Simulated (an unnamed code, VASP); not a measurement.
# One calculation of TaS2, two programs

INCAR

```
ALGO = Normal
DIPOL = 0.5 0.5 0.635
EDIFF = 1E-6
ENCUT = 400
GGA = PS
GGA_COMPAT = False
IDIPOL = 3
ISIF = 2
ISMEAR = 0
IVDW = 12
LASPH = True
LCHARG = True
LDIPOL = True
LELF = True
LREAL = False
LVACPOTAV = True
LVHAR = True
LWAVE = False
NBANDS = 18
NELM = 120
NELMDL = -8
PREC = Accurate
SIGMA = 0.04
```

Contents of KPOINTS:

```
k-points
0
Gamma
  12 12 1
```

File POSCAR:

```
TaS2
1.0
    3.2573325138      0.0000000000      0.0000000000
   -1.6286662569      2.8209327055      0.0000000000
    0.0000000000      0.0000000000     24.6800000000
S Ta
2 1
Direct
    0.6666666667      0.3333333333      0.5716813159
    0.6666666667      0.3333333333      0.6986207470
    0.3333333333      0.6666666667      0.6348650731
```

Input for the unnamed code:

```yaml
crystal:
  lattice:
    - [3.2573325138, 0.0, 0.0]
    - [-1.6286662569, 2.8209327055, 0.0]
    - [0.0, 0.0, 24.68]
  atoms:
    - { symbol: S, position: [0.6666666667, 0.3333333333, 0.5716813159] }
    - { symbol: Ta, position: [0.3333333333, 0.6666666667, 0.6348650731] }
    - { symbol: S, position: [0.6666666667, 0.3333333333, 0.698620747] }
basis:
  ecutwfc: 420
kpoints:
  mp_grid: { grid: [12, 12, 1] }
hamiltonian:
  xc: pbesol
  dispersion: d3bj
  pseudopotentials: { kind: paw, paw: { folder: soft_1 } }
scf:
  occupations: { method: gaussian, width: 0.04 }
  n_extra_bands: 7
  max_iter: 160
output:
  forces: true
  eigenvalues: true
efield:
  axis: 3
  dipole_correction: true
```

Alike in both runs: task single point; functional PBEsol; dispersion D3(BJ); k mesh 12 × 12 × 1; occupations gaussian, width 0.04 eV; no spin polarisation.

|  | VASP | unnamed code |
| --- | --- | --- |
| version | VASP 6.6.1 | unnamed code |
| potentials or method | VASP PAW PBE potentials, release 64 (S, Ta_pv), cutoff 400 eV | scalar-relativistic, plane waves, PAW |
| valence electrons in the cell | 23 | 25 |

```tsv
	VASP	unnamed code	unnamed code less VASP
gap on the k mesh at the Fermi level (eV)	none	none	-
rms of the force components (eV/Å)	0.076	0.073	-0.0030
```

VASP's potentials were made for PBE, not for PBEsol, and the unnamed code warns of the same on its side. A gap of «none» marks a metal or a gap that the smearing closes. VASP's potentials hold 23 valence electrons a cell and the unnamed code's 25, so a difference there can come from the potentials and not from the codes.

Neither program's run includes spin-orbit coupling.

How long it took:

- unnamed code: 6.4 s of wall time on 2 threads of an Intel Xeon Platinum 8259CL (Skylake/Cascade Lake), started by `dft run input.yaml --threads 2 --pin off --max-ram 5120MiB --backend cpu --events-out ev --progress --plain --runs-dir out`.

Each time is that of a single run on a host shared with other jobs, which can slow it. A time includes anything else that the run computed. The unnamed code was a development build. These times show the scale of the cost.
